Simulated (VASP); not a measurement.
The system is ScHBr2.

```xyz
8
Lattice="5.2901 0.0112 -0.0457 0.0112 5.2661 0.0430 -0.0681 0.0641 8.0511" Properties=species:S:1:pos:R:3 pbc="T T T"
Sc    5.3003    5.0956    4.1963
Sc   -0.0516    0.0417   -0.0248
H     5.3562   -0.2425    1.9837
H     5.2794    0.1214    5.6686
Br    2.6621    5.1111    4.0382
Br    2.4962    0.3172    0.0495
Br    0.0298    2.8657    4.2223
Br   -0.0487    2.6931   -0.0598
```

- Program: VASP 6.6.1
- Task: relaxation of cell and atoms
- Functional: PBE
- Potentials or basis: VASP PAW PBE potentials, release 64 (Sc_sv, H, Br)
- Cutoff: 600 eV
- k mesh: 4 × 4 × 2
- Occupations: gaussian, width 0.1 eV
- Spin: no spin polarisation

At the start: pressure 2.9 GPa; volume 28.03 Å³/atom.

Task: Where does the relaxation end?

Result: Over 23 steps the energy falls by 206.3 meV/atom and the volume is 27.29 Å³/atom (-2.6 %); space group P1 (No. 1, to 0.1 Å) before, Pm (No. 6, to 0.1 Å).

Step by step:
| step | energy change (eV) | largest force (eV/Å) | pressure (GPa) | volume (Å³) |
| --- | --- | --- | --- | --- |
| 1 | 0.0000 | 5.4694 | 2.94 | 224.26 |
| 2 | -1.2425 | 0.3813 | -2.75 | 241.23 |
| 3 | -1.2868 | 0.7720 | -2.04 | 237.08 |
| 4 | -1.4766 | 0.4998 | -0.78 | 225.79 |
| 5 | -1.5309 | 0.5632 | 0.58 | 216.79 |
| 6 | -1.5777 | 0.2922 | 0.30 | 216.78 |
| 7 | -1.5844 | 0.2196 | 0.21 | 216.75 |
| 8 | -1.6010 | 0.1630 | 0.02 | 218.10 |
| 9 | -1.6083 | 0.1498 | -0.17 | 219.82 |
| 10 | -1.6176 | 0.1474 | -0.03 | 219.12 |
| 11 | -1.6260 | 0.1802 | 0.31 | 217.56 |
| 12 | -1.6314 | 0.1578 | 0.23 | 217.86 |
| 13 | -1.6417 | 0.1068 | 0.00 | 218.77 |
| 14 | -1.6351 | 0.1464 | -0.43 | 220.55 |
| 15 | -1.6435 | 0.0834 | -0.14 | 219.33 |
| 16 | -1.6459 | 0.0596 | -0.05 | 218.86 |
| 17 | -1.6467 | 0.0406 | 0.05 | 218.39 |
| 18 | -1.6474 | 0.0403 | 0.03 | 218.52 |
| 19 | -1.6482 | 0.0436 | -0.02 | 218.90 |
| 20 | -1.6489 | 0.0372 | -0.03 | 218.93 |
| 21 | -1.6497 | 0.0309 | -0.06 | 218.98 |
| 22 | -1.6498 | 0.0295 | -0.06 | 218.99 |
| 23 | -1.6503 | 0.0248 | 0.06 | 218.36 |

Final structure:
```
Sc H Br
1.0
     5.27879   -0.00022    0.00053
    -0.00054    5.27761    0.01180
    -0.00002    0.01954    7.83789
Sc H Br
2 2 4
Direct
  0.00095 0.98919 0.50028
  0.97967 0.02262 0.00032
  0.01094 0.99444 0.24940
  0.01188 0.98991 0.75126
  0.50652 0.98184 0.50006
  0.48992 0.01937 0.00084
  0.01041 0.48815 0.49852
  0.98972 0.51449 0.99931
```

The PBE cell relaxation behind this (8 atoms in its input) needed 20 min of wall time on one MPI rank of AMD EPYC 9R45 (Zen 5). Launch command: `mpirun -np 1 vasp_std > vasp.out`. The host was shared, so the time is rough.
